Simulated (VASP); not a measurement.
KCl:

```xyz
2
Lattice="0.0000 3.1448 3.1448 3.1448 0.0000 3.1448 3.1448 3.1448 0.0000" Properties=species:S:1:pos:R:3 pbc="T T T"
K     0.0000    0.0000    0.0000
Cl    3.1448    3.1448    3.1448
```

Base run:

| Property | Result |
| --- | --- |
| Program | VASP 6.6.1 |
| Functional | r2SCAN |
| Potentials or basis | VASP PAW PBE potentials, release 64 (K_sv, Cl) |
| Cutoff | 550 eV |
| k mesh | 6 × 6 × 6 |
| Occupations | gaussian, width 0.01 eV |
| Spin | no spin polarisation |

Its results: band gap on the k mesh 5.84 eV; pressure 0.0 GPa.

After a change of settings the same cell gave: band gap on the k mesh 5.19 eV; pressure 0.8 GPa. Which change was it?
A. functional from r2SCAN to PBE; cutoff from 550 eV to 500 eV
B. functional from r2SCAN to PBEsol; cutoff from 550 eV to 500 eV; k mesh from 6 × 6 × 6 to 4 × 4 × 4
C. k mesh from 6 × 6 × 6 to 4 × 4 × 4

A.

Caveats: the PAW data sets were made with another functional, which shifts forces and pressure a little (at least some runs).

Wall-clock times with 2 atoms in the input: PBEsol single point, 15 s; PBE single point, 20 s; r2SCAN single point (2 runs), 91 s to 2.4 min each. They ran on one MPI rank of AMD EPYC 7R43 (Zen 3). The times give a sense of scale, and aren't a controlled comparison. The hosts were shared with other jobs.
